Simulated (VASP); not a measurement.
# Fe (Fd-3m) in VASP: a series of runs

Fe is run at these levels: PBE; tasks: single point.

Everything below comes from runs of VASP 6.6.1. Logs are shortened: lines on timing, memory, paths and dates and some standing lists are left out, and cuts for length are marked.

### 1 The cell of the first run

The structure is cubic, space group Fd-3m (No. 227). The conventional cell has a = 4.806 Å, b = 4.806 Å, c = 4.806 Å, α = 90.00°, β = 90.00°, γ = 90.00°. Fe (site symmetry -43m) has 4 Fe at 2.08 Å within 2.8 Å.

### 2 Single point, PBE, collinear spin, ferromagnetic start (volume scaled by 0.96)

File INCAR:

```
SYSTEM = Fe
ALGO = Normal ; EDIFF = 1E-6
ENCUT = 520 ; GGA = PE
ISIF = 2 ; ISMEAR = -1
ISPIN = 2 ; LASPH = .True.
LCHARG = .False. ; LMAXMIX = 4
LORBIT = 11 ; LREAL = .False.
LWAVE = .False. ; MAGMOM = 3 3
NBANDS = 19 ; NELM = 150
PREC = Accurate ; SIGMA = 0.03
```

File KPOINTS:

```
k-points
0
Gamma
  13 13 13
  0 0 0
```

File POSCAR:

```
Fe
1.0
    0.0000000000      2.4032251254      2.4032251254
    2.4032251254      0.0000000000      2.4032251254
    2.4032251254      2.4032251254      0.0000000000
Fe
2
Direct
    0.0000000000      0.0000000000      0.0000000000
    0.2500000000      0.2500000000      0.2500000000
```

Potentials or basis: VASP PAW PBE potentials, release 64 (Fe).

Started as:

```
$ cat potpaw_PBE.64/Fe/POTCAR > POTCAR
$ mpirun -np 1 vasp_std > vasp.out
```

OUTCAR:

```text
SYSTEM = Fe
   EDIFF = 1E-6
   ENCUT = 520
   GGA = PE
   ISIF = 2
   ISMEAR = -1
   ISPIN = 2
   LASPH = .True.
   LORBIT = 11
   LREAL = .False.
   NELM = 150
   PREC = Accurate

 ion  position               nearest neighbor table
   1  0.000  0.000  0.000-   2 2.08   2 2.08   2 2.08   2 2.08
   2  0.250  0.250  0.250-   1 2.08   1 2.08   1 2.08   1 2.08

  LATTYP: Found a face centered cubic cell.
 ALAT       =     4.8064502508

  Lattice vectors:

 A1 = (   0.0000000000,   2.4032251254,   2.4032251254)
 A2 = (   2.4032251254,   0.0000000000,   2.4032251254)
 A3 = (   2.4032251254,   2.4032251254,   0.0000000000)

Analysis of symmetry for initial positions (statically):
=====================================================================
 Subroutine PRICEL returns:
 Original cell was already a primitive cell.

 Routine SETGRP: Setting up the symmetry group for a
 face centered cubic supercell.

 Subroutine GETGRP returns: Found 48 space group operations
 (whereof 24 operations were pure point group operations)
 out of a pool of 48 trial point group operations.

The static configuration has the point symmetry T_d .
 The point group associated with its full space group is O_h .

Analysis of symmetry for dynamics (positions and initial velocities):
=====================================================================
 Subroutine PRICEL returns:
 Original cell was already a primitive cell.

 Routine SETGRP: Setting up the symmetry group for a
 face centered cubic supercell.

 Subroutine GETGRP returns: Found 48 space group operations
 (whereof 24 operations were pure point group operations)
 out of a pool of 48 trial point group operations.

The dynamic configuration has the point symmetry T_d .
 The point group associated with its full space group is O_h .

Analysis of structural, dynamic, and magnetic symmetry:
=====================================================================
 Subroutine PRICEL returns:
 Original cell was already a primitive cell.

 Routine SETGRP: Setting up the symmetry group for a
 face centered cubic supercell.

 Subroutine GETGRP returns: Found 48 space group operations
 (whereof 24 operations were pure point group operations)
 out of a pool of 48 trial point group operations.

The overall configuration has the point symmetry T_d .
 The point group associated with its full space group is O_h .

 Subroutine INISYM returns: Found 48 space group operations
 (whereof 24 operations are pure point group operations),
 and found     1 'primitive' translations

[... 113 lines left out ...]
     AMIX     =   0.40;   BMIX     =  1.00
     AMIX_MAG =   1.60;   BMIX_MAG =  1.00
  volume/ion in A,a.u.               =      13.88        93.67
  Fermi-wavevector in a.u.,A,eV,Ry     =   1.362418  2.574597 25.254900  1.856183
  Thomas-Fermi vector in A             =   2.488909
   LORBIT       =     11    0 simple, 1 ext, 2 COOP (PROOUT), +10 PAW based schemes
   GGA     = PE    functional components
   LHFCALC =     F    Hartree Fock is set to
   AEXX    =    0.0000 exact exchange contribution
   IVDW    =     0    specifies the selected vdW correction
   LEPSILON=     F    determine dielectric tensor
   LRPA    =     F    only Hartree local field effects (RPA)
 spin polarized calculation
  energy-cutoff  :      520.00
  volume of cell :       27.76
 maximum number of plane-waves:       763
 NGX is ok and might be reduce to    28
   NGX = 13   NGY = 13   NGZ = 13

 number of electron      16.0000006 magnetization      -0.0018428

 number of electron      16.0000006 magnetization       0.0008320

 Free energy of the ion-electron system (eV)
  ---------------------------------------------------
  ext. energy  EPLUGINS =         0.00000000
  ---------------------------------------------------
  free energy    TOTEN  =       -13.98387442 eV

  energy without entropy =      -13.97729697  energy(sigma->0) =      -13.98058569

 E-fermi :   3.9440     XC(G=0): -11.7292

 val. band max:        3.9316562204   @ k =   0.3846   0.3846   0.0000
 cond. band min:       3.9501049980   @ k =   0.3846   0.0000   0.0000
 fundamental gap:      0.0184487776
 Fermi energy:         3.9440131994

 spin component 1

 k-point     1 :       0.0000    0.0000    0.0000
  band No.  band energies     occupation
      1      -2.8946      1.00000
      2       1.0554      1.00000
      3       1.0554      1.00000
      4       1.4026      1.00000
      5       1.4026      1.00000
      6       1.4026      1.00000
[... 517 lines left out ...]
     18      22.7868      0.00000
     19      24.7226      0.00000

 [... further k-points ...]

 spin component 2

 k-point     1 :       0.0000    0.0000    0.0000
  band No.  band energies     occupation
      1      -2.8947      1.00000
      2       1.0559      1.00000
      3       1.0559      1.00000
      4       1.4028      1.00000
      5       1.4028      1.00000
      6       1.4028      1.00000
[... 517 lines left out ...]
     18      22.7867      0.00000
     19      24.7227      0.00000

 [... further k-points ...]
[... 5 lines left out ...]
  --------------------------------------------------------------------------------------
  -------------------------------------------------------------------------------------
  Total        0.8819320      0.8819320      0.8819320      0.0000000     -0.0000000     -0.0000000
  in kB       50.9017044     50.9017044     50.9017044      0.0000000     -0.0000000     -0.0000000
  external PRESSURE =      50.9017044 kB  Pullay stress =       0.0000000 kB

 VOLUME and BASIS-vectors are now :
 -----------------------------------------------------------------------------
  energy-cutoff  :      520.00
  volume of cell :       27.76
      direct lattice vectors                 reciprocal lattice vectors
     0.000000000  2.403225125  2.403225125    -0.208053750  0.208053750  0.208053750
     2.403225125  0.000000000  2.403225125     0.208053750 -0.208053750  0.208053750
     2.403225125  2.403225125  0.000000000     0.208053750  0.208053750 -0.208053750

 POSITION                                       TOTAL-FORCE (eV/Angst)
 -----------------------------------------------------------------------------------
      0.00000      0.00000      0.00000        -0.000000     -0.000000     -0.000000
      1.20161      1.20161      1.20161         0.000000      0.000000      0.000000
 -----------------------------------------------------------------------------------
    total drift:                                0.000000      0.000000      0.000000

  FREE ENERGIE OF THE ION-ELECTRON SYSTEM (eV)
  ---------------------------------------------------
  free  energy   TOTEN  =       -13.9838744166 eV

  energy  without entropy=      -13.9772969720  energy(sigma->0) =      -13.98058569

 total charge

# of ion       s       p       d       tot
------------------------------------------
    1        0.600   0.462   6.502   7.563
    2        0.600   0.462   6.502   7.563
--------------------------------------------------
tot          1.199   0.923  13.004  15.126

 magnetization (x)

# of ion       s       p       d       tot
------------------------------------------
    1       -0.000  -0.000   0.000   0.000
    2       -0.000  -0.000   0.000   0.000
--------------------------------------------------
tot         -0.000  -0.000   0.001   0.001
```

It took 1.7 min on 1 thread of Intel Xeon Platinum 8259CL at 2.50GHz (Skylake/Cascade Lake), shared host; peak memory 0.21 GiB.

Results:

- Free energy: -13.9839 eV
- Pressure: 5.1 GPa
- Band gap on the k mesh: zero (filled and empty bands overlap)
- Net moment: 0.00 μB per cell
- Valence electrons inside the program's atomic spheres: Fe 7.56

Caveat: the starting moments collapsed, and a magnetic state may lie lower.

### 3 Single point, PBE, collinear spin, ferromagnetic start (volume scaled by 0.98)

File INCAR:

```
SYSTEM = Fe
  PREC = Accurate
  ENCUT = 520
  EDIFF = 1E-7
  ISMEAR = -1
  SIGMA = 0.03
  LREAL = .FALSE.
  LASPH = .TRUE.
  NELM = 150
  ALGO = Normal
  ISIF = 2
  LWAVE = .FALSE.
  LCHARG = .FALSE.
  ISPIN = 2
  MAGMOM = 3 3
  LORBIT = 11
  LMAXMIX = 4
  GGA = PE
  NBANDS = 19
```

File KPOINTS:

```
regular mesh
0
G
  13 13 13
  0 0 0
```

File POSCAR:

```
Fe
1.0
    0.0000000000      2.4197996155      2.4197996155
    2.4197996155      0.0000000000      2.4197996155
    2.4197996155      2.4197996155      0.0000000000
Fe
2
Direct
    0.0000000000      0.0000000000      0.0000000000
    0.2500000000      0.2500000000      0.2500000000
```

Potentials or basis: VASP PAW PBE potentials, release 64 (Fe).

Started as:

```
$ cat potpaw_PBE.64/Fe/POTCAR > POTCAR
$ mpirun -np 1 vasp_std > vasp.out
```

OUTCAR:

```text
SYSTEM = Fe
   PREC = Accurate
   ENCUT = 520
   EDIFF = 1E-7
   ISMEAR = -1
   LREAL = .FALSE.
   LASPH = .TRUE.
   NELM = 150
   ISIF = 2
   ISPIN = 2
   LORBIT = 11
   GGA = PE

 ion  position               nearest neighbor table
   1  0.000  0.000  0.000-   2 2.10   2 2.10   2 2.10   2 2.10
   2  0.250  0.250  0.250-   1 2.10   1 2.10   1 2.10   1 2.10

  LATTYP: Found a face centered cubic cell.
 ALAT       =     4.8395992310

  Lattice vectors:

 A1 = (   0.0000000000,   2.4197996155,   2.4197996155)
 A2 = (   2.4197996155,   0.0000000000,   2.4197996155)
 A3 = (   2.4197996155,   2.4197996155,   0.0000000000)

Analysis of symmetry for initial positions (statically):
=====================================================================
 Subroutine PRICEL returns:
 Original cell was already a primitive cell.

 Routine SETGRP: Setting up the symmetry group for a
 face centered cubic supercell.

 Subroutine GETGRP returns: Found 48 space group operations
 (whereof 24 operations were pure point group operations)
 out of a pool of 48 trial point group operations.

The static configuration has the point symmetry T_d .
 The point group associated with its full space group is O_h .

Analysis of symmetry for dynamics (positions and initial velocities):
=====================================================================
 Subroutine PRICEL returns:
 Original cell was already a primitive cell.

 Routine SETGRP: Setting up the symmetry group for a
 face centered cubic supercell.

 Subroutine GETGRP returns: Found 48 space group operations
 (whereof 24 operations were pure point group operations)
 out of a pool of 48 trial point group operations.

The dynamic configuration has the point symmetry T_d .
 The point group associated with its full space group is O_h .

Analysis of structural, dynamic, and magnetic symmetry:
=====================================================================
 Subroutine PRICEL returns:
 Original cell was already a primitive cell.

 Routine SETGRP: Setting up the symmetry group for a
 face centered cubic supercell.

 Subroutine GETGRP returns: Found 48 space group operations
 (whereof 24 operations were pure point group operations)
 out of a pool of 48 trial point group operations.

The overall configuration has the point symmetry T_d .
 The point group associated with its full space group is O_h .

 Subroutine INISYM returns: Found 48 space group operations
 (whereof 24 operations are pure point group operations),
 and found     1 'primitive' translations

----------------------------------------------------------------------------------------

                                     Primitive cell

  volume of cell :      28.3379

  direct lattice vectors                    reciprocal lattice vectors
     0.000000000  2.419799616  2.419799616    -0.206628680  0.206628680  0.206628680
     2.419799616  0.000000000  2.419799616     0.206628680 -0.206628680  0.206628680
     2.419799616  2.419799616  0.000000000     0.206628680  0.206628680 -0.206628680

  length of vectors
     3.422113434  3.422113434  3.422113434     0.357891372  0.357891372  0.357891372

  position of ions in fractional coordinates (direct lattice)
     0.000000000  0.000000000  0.000000000
     0.250000000  0.250000000  0.250000000

  ion indices of the primitive-cell ions
   primitive index   ion index
[... 64 lines left out ...]
 SYSTEM =  Fe
   PREC   = accura    normal or accurate (medium, high low for compatibility)
   ISTART =      0    job   : 0-new  1-cont  2-samecut
   ICHARG =      2    charge: 1-file 2-atom 10-const
   ISPIN  =      2    spin polarized calculation?
   LNONCOLLINEAR =      F non collinear calculations
   LSORBIT =      F    spin-orbit coupling
   LASPH  =      T    aspherical Exc in radial PAW
   ENCUT  =  520.0 eV  38.22 Ry    6.18 a.u.   6.36  6.36  6.36*2*pi/ulx,y,z
   NELM   =    150;   NELMIN=  2; NELMDL= -5     # of ELM steps
   EDIFF  = 0.1E-06   stopping-criterion for ELM
   LREAL  =      F    real-space projection
   EDIFFG = 0.1E-05   stopping-criterion for IOM
   NSW    =      0    number of steps for IOM
   IBRION =     -1    ionic relax: 0-MD 1-quasi-New 2-CG
   NFREE  =      0    steps in history (QN), initial steepest desc. (CG)
   ISIF   =      2    stress and relaxation
   ISYM   =      2    0-nonsym 1-usesym 2-fastsym
   POTIM  = 0.5000    time-step for ionic-motion
   TEBEG  =    0.0;   TEEND  =   0.0 temperature during run
   PSTRESS=    0.0 pullay stress
   NELECT =      16.0000    total number of electrons
   NUPDOWN=      -1.0000    fix difference up-down
   EMIN   =  10.00;   EMAX   =-10.00  energy-range for DOS
   EFERMI =   0.00;   METHOD = LEGACY
   ISMEAR =    -1;   SIGMA  =   0.03  broadening in eV -4-tet -1-fermi 0-gaus
   EFERMI_NEDOS =   21; number of points for ismear=-14 and -15
   IALGO  =     38    algorithm
   IMIX   =      4    mixing-type and parameters
     AMIX     =   0.40;   BMIX     =  1.00
     AMIX_MAG =   1.60;   BMIX_MAG =  1.00
  volume/ion in A,a.u.               =      14.17        95.62
  Fermi-wavevector in a.u.,A,eV,Ry     =   1.353086  2.556962 24.910117  1.830842
  Thomas-Fermi vector in A             =   2.480371
   LORBIT       =     11    0 simple, 1 ext, 2 COOP (PROOUT), +10 PAW based schemes
   GGA     = PE    functional components
   LHFCALC =     F    Hartree Fock is set to
   AEXX    =    0.0000 exact exchange contribution
   IVDW    =     0    specifies the selected vdW correction
   LEPSILON=     F    determine dielectric tensor
   LRPA    =     F    only Hartree local field effects (RPA)
 spin polarized calculation
  energy-cutoff  :      520.00
  volume of cell :       28.34
 maximum number of plane-waves:       774
 NGX is ok and might be reduce to    28
   NGX = 13   NGY = 13   NGZ = 13

 number of electron      16.0000010 magnetization       0.0006560

 number of electron      16.0000010 magnetization      -0.0000410

 Free energy of the ion-electron system (eV)
  ---------------------------------------------------
  ext. energy  EPLUGINS =         0.00000000
  ---------------------------------------------------
  free energy    TOTEN  =       -13.99593601 eV

  energy without entropy =      -13.98911934  energy(sigma->0) =      -13.99252768

 E-fermi :   3.7637     XC(G=0): -11.6223

 val. band max:        3.7516207388   @ k =   0.3846   0.3846   0.0000
 cond. band min:       3.7671115141   @ k =   0.3846   0.0000   0.0000
 fundamental gap:      0.0154907753
 Fermi energy:         3.7636517370

 spin component 1

 k-point     1 :       0.0000    0.0000    0.0000
  band No.  band energies     occupation
      1      -2.9748      1.00000
      2       0.9575      1.00000
      3       0.9575      1.00000
      4       1.2802      1.00000
      5       1.2802      1.00000
      6       1.2802      1.00000
[... 517 lines left out ...]
     18      22.3730      0.00000
     19      24.1853      0.00000

 [... further k-points ...]

 spin component 2

 k-point     1 :       0.0000    0.0000    0.0000
  band No.  band energies     occupation
      1      -2.9748      1.00000
      2       0.9574      1.00000
      3       0.9574      1.00000
      4       1.2802      1.00000
      5       1.2802      1.00000
      6       1.2802      1.00000
[... 517 lines left out ...]
     18      22.3730      0.00000
     19      24.1853      0.00000

 [... further k-points ...]
[... 5 lines left out ...]
  --------------------------------------------------------------------------------------
  -------------------------------------------------------------------------------------
  Total        0.2933739      0.2933739      0.2933739     -0.0000000      0.0000000      0.0000000
  in kB       16.5868501     16.5868501     16.5868501     -0.0000000      0.0000000      0.0000000
  external PRESSURE =      16.5868501 kB  Pullay stress =       0.0000000 kB

 VOLUME and BASIS-vectors are now :
 -----------------------------------------------------------------------------
  energy-cutoff  :      520.00
  volume of cell :       28.34
      direct lattice vectors                 reciprocal lattice vectors
     0.000000000  2.419799616  2.419799616    -0.206628680  0.206628680  0.206628680
     2.419799616  0.000000000  2.419799616     0.206628680 -0.206628680  0.206628680
     2.419799616  2.419799616  0.000000000     0.206628680  0.206628680 -0.206628680

 POSITION                                       TOTAL-FORCE (eV/Angst)
 -----------------------------------------------------------------------------------
      0.00000      0.00000      0.00000        -0.000000      0.000000     -0.000000
      1.20990      1.20990      1.20990         0.000000     -0.000000      0.000000
 -----------------------------------------------------------------------------------
    total drift:                                0.000000      0.000000      0.000000

  FREE ENERGIE OF THE ION-ELECTRON SYSTEM (eV)
  ---------------------------------------------------
  free  energy   TOTEN  =       -13.9959360140 eV

  energy  without entropy=      -13.9891193418  energy(sigma->0) =      -13.99252768

 total charge

# of ion       s       p       d       tot
------------------------------------------
    1        0.592   0.449   6.481   7.521
    2        0.592   0.449   6.481   7.521
--------------------------------------------------
tot          1.183   0.898  12.962  15.043

 magnetization (x)

# of ion       s       p       d       tot
------------------------------------------
    1        0.000  -0.000  -0.000  -0.000
    2        0.000  -0.000  -0.000  -0.000
--------------------------------------------------
tot          0.000  -0.000  -0.000  -0.000
```

OSZICAR:

```text
N       E                     dE             d eps       ncg     rms          rms(c)
DAV:   1     0.897477171617E+02    0.89748E+02   -0.75630E+03  6576   0.107E+03
DAV:   2    -0.982258264986E+01   -0.99570E+02   -0.87619E+02  6399   0.200E+02
DAV:   3    -0.136511325094E+02   -0.38285E+01   -0.36726E+01  7062   0.529E+01
DAV:   4    -0.136873164023E+02   -0.36184E-01   -0.36164E-01  7333   0.490E+00
DAV:   5    -0.136877810820E+02   -0.46468E-03   -0.46467E-03  7137   0.512E-01    0.178E+01
DAV:   6    -0.141055435295E+02   -0.41776E+00   -0.56705E+00  7706   0.430E+01    0.304E+00
DAV:   7    -0.139888582487E+02    0.11669E+00   -0.62438E-01  7699   0.148E+01    0.251E+00
DAV:   8    -0.139925202020E+02   -0.36620E-02   -0.18716E-02  8594   0.222E+00    0.102E+00
DAV:   9    -0.139956574611E+02   -0.31373E-02   -0.57128E-03  9000   0.118E+00    0.579E-01
DAV:  10    -0.139958699971E+02   -0.21254E-03   -0.16908E-03  9434   0.669E-01    0.114E-01
DAV:  11    -0.139959314175E+02   -0.61420E-04   -0.13109E-04  7639   0.157E-01    0.323E-02
DAV:  12    -0.139959376092E+02   -0.61917E-05   -0.81009E-06  8886   0.366E-02    0.128E-02
DAV:  13    -0.139959356705E+02    0.19388E-05   -0.17294E-06  8707   0.193E-02    0.598E-03
DAV:  14    -0.139959358657E+02   -0.19521E-06   -0.16804E-07  6887   0.464E-03    0.228E-03
DAV:  15    -0.139959360232E+02   -0.15756E-06   -0.32626E-08  3797   0.340E-03    0.383E-04
DAV:  16    -0.139959360140E+02    0.92155E-08   -0.14102E-08  3594   0.101E-03
   1 F= -.13995936E+02 E0= -.13992528E+02  d E =-.681667E-02  mag=    -0.0000
```

It took 2.1 min on 1 thread of Intel Xeon Platinum 8259CL at 2.50GHz (Skylake/Cascade Lake), shared host; peak memory 0.21 GiB.

Results:

```yaml
Free_energy: -13.9959 eV
Pressure: 1.7 GPa
Band_gap_on_the_k_mesh: zero (filled and empty bands overlap)
Net_moment: 0.00 μB per cell
Valence_electrons_inside_the_program's_atomic_spheres: Fe 7.52
```

Caveat: the starting moments collapsed, and a magnetic state may lie lower.
